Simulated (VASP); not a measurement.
A run of VASP 6.6.1 is set up as follows.

Contents of INCAR:

```
PREC     = Accurate       # precision mode
ENCUT    = 520            # plane-wave cutoff, eV
EDIFF    = 1E-7           # SCF threshold, eV
ISMEAR   = -1             # smearing method
SIGMA    = 0.36           # smearing width, eV
LREAL    = Auto         
LASPH    = True           # aspherical terms in the spheres
NELM     = 60             # most SCF steps
ALGO     = Normal         # electronic algorithm
ISIF     = 2              # what is computed and relaxed
LWAVE    = False          # write WAVECAR
LCHARG   = False          # write CHGCAR
GGA      = PE             # functional
IVDW     = 12             # dispersion correction
NBANDS   = 126            # bands
```

The input KPOINTS:

```
regular mesh
0
Gamma
  2 2 2
```

Contents of POSCAR:

```
Ge
1.0
    0.0000000000      5.8723040000      5.8723040000
    5.8723040000      0.0000000000      5.8723040000
    5.8723040000      5.8723040000      0.0000000000
Ge
16
Direct
   -0.0376342914     -0.0516322043     -0.0413296042
    0.1379271237      0.0871123157      0.1308770799
    0.0479879788     -0.0865248121      0.5022219558
    0.1258364690      0.1590602258      0.5282338925
    0.0015666764      0.4594619080      0.1077941469
    0.1849444443      0.6367262322      0.0688230718
    0.0713774355      0.5416187582      0.4542935788
    0.2132212501      0.6001392298      0.6969666421
    0.4488527842      0.0110689092     -0.1017999068
    0.6150396846      0.2176999011     -0.0814671720
    0.5086419232     -0.0029460328      0.3181204515
    0.7568494410      0.0443692970      0.4422540114
    0.5373018836      0.5354797708     -0.0070159855
    0.6300252848      0.6090795027      0.1499411475
    0.5166541106      0.4016055708      0.5349092962
    0.5886360788      0.6654202507      0.5911563843
```

Potentials or basis: VASP PAW PBE potentials, release 64 (Ge_d).

The run is started by

```console
$ cat potpaw_PBE.64/Ge_d/POTCAR > POTCAR
$ mpirun -np 1 vasp_std > vasp.out
```

Task: What does it give for the dispersion energy per atom?

Result: -0.309 eV.

Task: What does it give for the band gap on the k mesh?

Result: Zero (bands 112 and 113 overlap by 0.22 eV).

Forces in eV/Å, atoms in the order of the input:
```
Ge   0.809 -1.083  1.108
Ge   0.999 -0.642 -0.809
Ge   0.230  0.730  0.807
Ge   0.069  0.311  0.181
Ge  -0.736 -0.267 -0.695
Ge   0.242  1.128 -0.054
Ge   0.018 -0.297 -0.401
Ge   0.902  0.257 -0.992
Ge  -1.435  0.569  0.821
Ge  -0.007  0.353 -0.163
Ge   0.280  0.114  0.040
Ge   0.263 -1.906 -1.211
Ge  -2.282 -1.786 -0.938
Ge   2.058  1.634  1.456
Ge  -1.273  0.545  0.548
Ge  -0.137  0.341  0.303
```

Caveat: the k points lie up to 0.46 Å⁻¹ apart; the atoms stand as in a frame of molecular dynamics; so wide a smearing shifts energies and pressures; semilocal functionals underestimate gaps, and a narrow one can read as zero; forces of over 1 eV/Å act on the atoms, so gaps and moduli don't describe the material at rest.

Run time: the PBE+D3(BJ) single point behind this (16 atoms in its input) took 16 min of wall time on one MPI rank of Intel Xeon Platinum 8488C (Sapphire Rapids). The host was shared with other jobs, which can slow a run.
